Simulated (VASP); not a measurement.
# MoSeS (l.pb) in VASP: single point with LDA

Aim: the single point of MoSeS (l.pb) with LDA.

Program: VASP 6.6.1. These are calculated values, not measurements. Logs are shortened: lines on timing, memory, paths and dates and some standing lists are left out, and cuts for length are marked.

### 1 The cell of the first run

The cell holds a slab with vacuum, 3 atoms: a = 3.181 Å, b = 3.181 Å, c = 24.913 Å, α = 90.00°, β = 90.00°, γ = 120.00°.

### 2 Single point, LDA

File INCAR:

```
SYSTEM = MoSeS
PREC = Accurate
ENCUT = 400
EDIFF = 1E-6
ISMEAR = 0
SIGMA = 0.04
LREAL = .FALSE.
LASPH = .TRUE.
NELM = 120
ALGO = Normal
ISIF = 2
LWAVE = .FALSE.
LCHARG = .FALSE.
LDIPOL = .TRUE.
IDIPOL = 3
DIPOL = 0.5 0.5 0.621
NBANDS = 20
GGA_COMPAT = .FALSE.
NELMDL = -8
```

File KPOINTS:

```
regular mesh
0
G
  12 12 1
  0 0 0
```

File POSCAR:

```
MoSeS
1.0
    3.1813228809      0.0000000000      0.0000000000
   -1.5906614405      2.7551064325      0.0000000000
    0.0000000000      0.0000000000     24.9130832732
S Mo Se
1 1 1
Direct
    0.6666666667      0.3333333333      0.5550176313
    0.3333333333      0.6666666667      0.6202466074
    0.6666666667      0.3333333333      0.6879621996
```

Potentials or basis: VASP PAW LDA potentials, release 64 (S, Mo_sv, Se).

Run with:

```
> cat potpaw_LDA.64/S/POTCAR potpaw_LDA.64/Mo_sv/POTCAR potpaw_LDA.64/Se/POTCAR > POTCAR
> mpirun -np 1 vasp_std > vasp.out
```

OUTCAR:

```text
SYSTEM = MoSeS
   PREC = Accurate
   ENCUT = 400
   EDIFF = 1E-6
   ISMEAR = 0
   LREAL = .FALSE.
   LASPH = .TRUE.
   NELM = 120
   ISIF = 2
   NELMDL = -8

 ion  position               nearest neighbor table
   1  0.667  0.333  0.555-   2 2.45   2 2.45   2 2.45
   2  0.333  0.667  0.620-   1 2.45   1 2.45   1 2.45   3 2.49   3 2.49   3 2.49
   3  0.667  0.333  0.688-   2 2.49   2 2.49   2 2.49

  LATTYP: Found a hexagonal cell.
 ALAT       =     3.1813228809
 C/A-ratio  =     7.8310451991

  Lattice vectors:

 A1 = (   3.1813228809,   0.0000000000,   0.0000000000)
 A2 = (  -1.5906614405,   2.7551064325,   0.0000000000)
 A3 = (   0.0000000000,   0.0000000000,  24.9130832732)

Analysis of symmetry for initial positions (statically):
=====================================================================
 Subroutine PRICEL returns:
 Original cell was already a primitive cell.

 Routine SETGRP: Setting up the symmetry group for a
 hexagonal supercell.

 Subroutine GETGRP returns: Found  6 space group operations
 (whereof  6 operations were pure point group operations)
 out of a pool of 24 trial point group operations.

The static configuration has the point symmetry C_3v.

Analysis of symmetry for dynamics (positions and initial velocities):
=====================================================================
 Subroutine PRICEL returns:
 Original cell was already a primitive cell.

 Routine SETGRP: Setting up the symmetry group for a
 hexagonal supercell.

 Subroutine GETGRP returns: Found  6 space group operations
 (whereof  6 operations were pure point group operations)
 out of a pool of 24 trial point group operations.

The dynamic configuration has the point symmetry C_3v.

 Subroutine INISYM returns: Found  6 space group operations
 (whereof  6 operations are pure point group operations),
 and found     1 'primitive' translations

----------------------------------------------------------------------------------------

                                     Primitive cell

  volume of cell :     218.3603

  direct lattice vectors                    reciprocal lattice vectors
     3.181322881  0.000000000  0.000000000     0.314334646  0.181481192  0.000000000
    -1.590661440  2.755106432  0.000000000     0.000000000  0.362962384  0.000000000
     0.000000000  0.000000000 24.913083273     0.000000000  0.000000000  0.040139552

  length of vectors
     3.181322881  3.181322881 24.913083273     0.362962384  0.362962384  0.040139552

  position of ions in fractional coordinates (direct lattice)
     0.666666667  0.333333333  0.555017631
     0.333333333  0.666666667  0.620246607
     0.666666667  0.333333333  0.687962200

  ion indices of the primitive-cell ions
   primitive index   ion index
                 1           1
                 2           2
                 3           3

----------------------------------------------------------------------------------------

 KPOINTS: regular mesh

Automatic generation of k-mesh.
 Grid dimensions read from file:
 generate k-points for:   12   12    1

 Generating k-lattice:

  Cartesian coordinates                     Fractional coordinates (reciprocal lattice)
     0.026194554  0.015123433  0.000000000     0.083333333  0.000000000  0.000000000
     0.000000000  0.030246865  0.000000000     0.000000000  0.083333333  0.000000000
     0.000000000  0.000000000  0.040139552     0.000000000  0.000000000  1.000000000

  Length of vectors
     0.030246865  0.030246865  0.040139552

  Shift w.r.t. Gamma in fractional coordinates (k-lattice)
     0.000000000  0.000000000  0.000000000

 Subroutine IBZKPT returns following result:
 ===========================================

 Found     19 irreducible k-points:

 Following reciprocal coordinates:
            Coordinates               Weight
  0.000000  0.000000  0.000000      1.000000
  0.083333  0.000000  0.000000      6.000000
  0.166667  0.000000  0.000000      6.000000
  0.250000  0.000000  0.000000      6.000000
  0.333333  0.000000  0.000000      6.000000
  0.416667  0.000000  0.000000      6.000000
[... 11 lines left out ...]
  0.333333  0.250000  0.000000     12.000000
  0.333333  0.333333  0.000000      2.000000
   k-points           NKPTS =     19   k-points in BZ     NKDIM =     19   number of bands    NBANDS=     20
   number of dos      NEDOS =    301   number of ions     NIONS =      3
   total plane-waves  NPLWV =  96768
   dimension x,y,z NGX =    24 NGY =   24 NGZ =  168
   dimension x,y,z NGXF=    48 NGYF=   48 NGZF=  336
   ions per type =               1   1   1
   NGX,Y,Z   is equivalent  to a cutoff of  12.54, 12.54, 11.21 a.u.
   NGXF,Y,Z  is equivalent  to a cutoff of  25.08, 25.08, 22.42 a.u.
 SYSTEM =  MoSeS
   PREC   = accura    normal or accurate (medium, high low for compatibility)
   ISTART =      0    job   : 0-new  1-cont  2-samecut
   ICHARG =      2    charge: 1-file 2-atom 10-const
   ISPIN  =      1    spin polarized calculation?
   LNONCOLLINEAR =      F non collinear calculations
   LSORBIT =      F    spin-orbit coupling
   LASPH  =      T    aspherical Exc in radial PAW
   ENCUT  =  400.0 eV  29.40 Ry    5.42 a.u.   5.19  5.19 40.63*2*pi/ulx,y,z
   NELM   =    120;   NELMIN=  2; NELMDL= -8     # of ELM steps
   EDIFF  = 0.1E-05   stopping-criterion for ELM
   LREAL  =      F    real-space projection
   EDIFFG = 0.1E-04   stopping-criterion for IOM
   NSW    =      0    number of steps for IOM
   IBRION =     -1    ionic relax: 0-MD 1-quasi-New 2-CG
   NFREE  =      0    steps in history (QN), initial steepest desc. (CG)
   ISIF   =      2    stress and relaxation
   ISYM   =      2    0-nonsym 1-usesym 2-fastsym
   POTIM  = 0.5000    time-step for ionic-motion
   TEBEG  =    0.0;   TEEND  =   0.0 temperature during run
   PSTRESS=    0.0 pullay stress
   NELECT =      26.0000    total number of electrons
   NUPDOWN=      -1.0000    fix difference up-down
   EMIN   =  10.00;   EMAX   =-10.00  energy-range for DOS
   EFERMI =   0.00;   METHOD = LEGACY
   ISMEAR =     0;   SIGMA  =   0.04  broadening in eV -4-tet -1-fermi 0-gaus
   EFERMI_NEDOS =   21; number of points for ismear=-14 and -15
   IALGO  =     38    algorithm
   IMIX   =      4    mixing-type and parameters
     AMIX     =   0.40;   BMIX     =  1.00
     AMIX_MAG =   1.60;   BMIX_MAG =  1.00
  volume/ion in A,a.u.               =      72.79       491.19
  Fermi-wavevector in a.u.,A,eV,Ry     =   0.805393  1.521973  8.825536  0.648659
  Thomas-Fermi vector in A             =   1.913630
   LORBIT       =      0    0 simple, 1 ext, 2 COOP (PROOUT), +10 PAW based schemes
   GGA     = CA    functional components
   LHFCALC =     F    Hartree Fock is set to
   AEXX    =    0.0000 exact exchange contribution
   IVDW    =     0    specifies the selected vdW correction
   LEPSILON=     F    determine dielectric tensor
   LRPA    =     F    only Hartree local field effects (RPA)
 non-spin polarized calculation
 Gauss-broadening in eV      SIGMA  =   0.04
  energy-cutoff  :      400.00
  volume of cell :      218.36
 maximum number of plane-waves:      3999
 NGX is ok and might be reduce to    24
   NGX = 11   NGY = 11   NGZ = 81

 dipolmoment           0.000000      0.000000      0.000020 electrons x Angstroem

 number of electron      26.0000004 magnetization

 dipolmoment           0.000000      0.000000     -0.030381 electrons x Angstroem

 Free energy of the ion-electron system (eV)
  ---------------------------------------------------
  ext. energy  EPLUGINS =         0.00000000
  ---------------------------------------------------
  free energy    TOTEN  =       -23.32374872 eV

  energy without entropy =      -23.32374872  energy(sigma->0) =      -23.32374872

 E-fermi :  -2.3662     XC(G=0):  -3.2883

 val. band max:       -2.6142350438   @ k =   0.3333   0.3333   0.0000
 cond. band min:      -1.0235493928   @ k =   0.1667   0.1667   0.0000
 fundamental gap:      1.5906856510
 Fermi energy:        -2.3661593613

 k-point     1 :       0.0000    0.0000    0.0000
  band No.  band energies     occupation
      1     -63.0691      2.00000
      2     -37.4543      2.00000
      3     -37.1728      2.00000
      4     -37.1728      2.00000
      5     -17.0172      2.00000
      6     -15.6275      2.00000
[... 12 lines left out ...]
     19       3.0095      0.00000
     20       3.1771      0.00000

 k-point     2 :       0.0833    0.0000    0.0000
  band No.  band energies     occupation
      1     -63.0666      2.00000
      2     -37.4492      2.00000
      3     -37.1984      2.00000
      4     -37.1786      2.00000
      5     -16.9132      2.00000
      6     -15.5693      2.00000
[... 12 lines left out ...]
     19       3.1797      0.00000
     20       3.3299      0.00000

 k-point     3 :       0.1667    0.0000    0.0000
  band No.  band energies     occupation
      1     -63.0595      2.00000
      2     -37.4351      2.00000
      3     -37.2680      2.00000
      4     -37.1945      2.00000
      5     -16.6156      2.00000
      6     -15.4021      2.00000
[... 12 lines left out ...]
     19       3.5881      0.00000
     20       3.7476      0.00000

 k-point     4 :       0.2500    0.0000    0.0000
  band No.  band energies     occupation
      1     -63.0499      2.00000
      2     -37.4160      2.00000
      3     -37.3620      2.00000
      4     -37.2163      2.00000
      5     -16.1702      2.00000
      6     -15.1503      2.00000
[... 12 lines left out ...]
     19       4.1717      0.00000
     20       4.4098      0.00000

 k-point     5 :       0.3333    0.0000    0.0000
  band No.  band energies     occupation
      1     -63.0402      2.00000
      2     -37.4547      2.00000
      3     -37.3964      2.00000
      4     -37.2380      2.00000
      5     -15.6647      2.00000
      6     -14.8591      2.00000
[... 12 lines left out ...]
     19       4.7344      0.00000
     20       4.9156      0.00000

 k-point     6 :       0.4167    0.0000    0.0000
  band No.  band energies     occupation
      1     -63.0331      2.00000
      2     -37.5216      2.00000
      3     -37.3823      2.00000
      4     -37.2539      2.00000
      5     -15.2445      2.00000
      6     -14.6028      2.00000
[... 12 lines left out ...]
     19       4.7623      0.00000
     20       4.9139      0.00000

 k-point     7 :       0.5000    0.0000    0.0000
  band No.  band energies     occupation
      1     -63.0305      2.00000
      2     -37.5457      2.00000
      3     -37.3770      2.00000
      4     -37.2596      2.00000
      5     -15.0791      2.00000
      6     -14.4925      2.00000
[... 12 lines left out ...]
     19       4.9426      0.00000
     20       5.1535      0.00000
[... 162 lines left out ...]
 k-point    15 :       0.3333    0.1667    0.0000
  band No.  band energies     occupation
      1     -63.0306      2.00000
      2     -37.4991      2.00000
      3     -37.3772      2.00000
      4     -37.3081      2.00000
      5     -15.0998      2.00000
      6     -14.4949      2.00000
[... 12 lines left out ...]
     19       5.4533      0.00000
     20       5.8897      0.00000

 k-point    16 :       0.4167    0.1667    0.0000
  band No.  band energies     occupation
      1     -63.0283      2.00000
      2     -37.5152      2.00000
      3     -37.3726      2.00000
      4     -37.3182      2.00000
      5     -14.9558      2.00000
      6     -14.3927      2.00000
[... 12 lines left out ...]
     19       5.9986      0.00000
     20       6.2282      0.00000

 k-point    17 :       0.2500    0.2500    0.0000
  band No.  band energies     occupation
      1     -63.0306      2.00000
      2     -37.4770      2.00000
      3     -37.3771      2.00000
      4     -37.3307      2.00000
      5     -15.1068      2.00000
      6     -14.4954      2.00000
[... 12 lines left out ...]
     19       5.3623      0.00000
     20       5.7965      0.00000

 k-point    18 :       0.3333    0.2500    0.0000
  band No.  band energies     occupation
      1     -63.0270      2.00000
      2     -37.4812      2.00000
      3     -37.3702      2.00000
      4     -37.3682      2.00000
      5     -14.8837      2.00000
      6     -14.3331      2.00000
[... 12 lines left out ...]
     19       5.2522      0.00000
     20       6.2710      0.00000

 k-point    19 :       0.3333    0.3333    0.0000
  band No.  band energies     occupation
      1     -63.0257      2.00000
      2     -37.4516      2.00000
      3     -37.4133      2.00000
      4     -37.3675      2.00000
      5     -14.8035      2.00000
      6     -14.2692      2.00000
[... 12 lines left out ...]
     19       4.4103      0.00000
     20       6.6043      0.00000

------------------------ aborting loop because EDIFF is reached ----------------------------------------

 vacuum level on the upper side and lower side of the slab       (xc-potential included)        -0.314         0.298

  FORCE on cell =-STRESS in cart. coord.  units (eV):
  Direction    XX          YY          ZZ          XY          YZ          ZX
  --------------------------------------------------------------------------------------
  -------------------------------------------------------------------------------------
  Total       -0.8847305     -0.8847305     -2.7833066      0.0000000      0.0000000      0.0000000
  in kB       -6.4915438     -6.4915438    -20.4219882      0.0000000      0.0000000      0.0000000
  external PRESSURE =     -11.1350253 kB  Pullay stress =       0.0000000 kB

 VOLUME and BASIS-vectors are now :
 -----------------------------------------------------------------------------
  energy-cutoff  :      400.00
  volume of cell :      218.36
      direct lattice vectors                 reciprocal lattice vectors
     3.181322881  0.000000000  0.000000000     0.314334646  0.181481192  0.000000000
    -1.590661440  2.755106432  0.000000000     0.000000000  0.362962384  0.000000000
     0.000000000  0.000000000 24.913083273     0.000000000  0.000000000  0.040139552

 POSITION                                       TOTAL-FORCE (eV/Angst)
 -----------------------------------------------------------------------------------
      1.59066      0.91837     13.82720        -0.000000     -0.000000      1.613841
     -0.00000      1.83674     15.45226         0.000000      0.000000     -1.574973
      1.59066      0.91837     17.13926        -0.000000      0.000000     -0.038869
 -----------------------------------------------------------------------------------
    total drift:                                0.000000      0.000000      0.000240

  FREE ENERGIE OF THE ION-ELECTRON SYSTEM (eV)
  ---------------------------------------------------
  free  energy   TOTEN  =       -23.3237487211 eV

  energy  without entropy=      -23.3237487211  energy(sigma->0) =      -23.32374872

 vacuum level on the upper side and lower side of the slab         2.851         3.479
```

It took 2.3 min on 1 thread of Intel Xeon 6975P-C, shared host; peak memory 0.26 GiB.

Results:

* Free energy: -23.3237 eV
* Largest force: 1.614 eV/Å
* Band gap on the k mesh: 1.59 eV, indirect (least direct gap 1.83 eV)

Forces in eV/Å, atoms in the order of the input:
```
S    0.000  0.000  1.614
Mo   0.000  0.000 -1.575
Se   0.000  0.000 -0.039
```
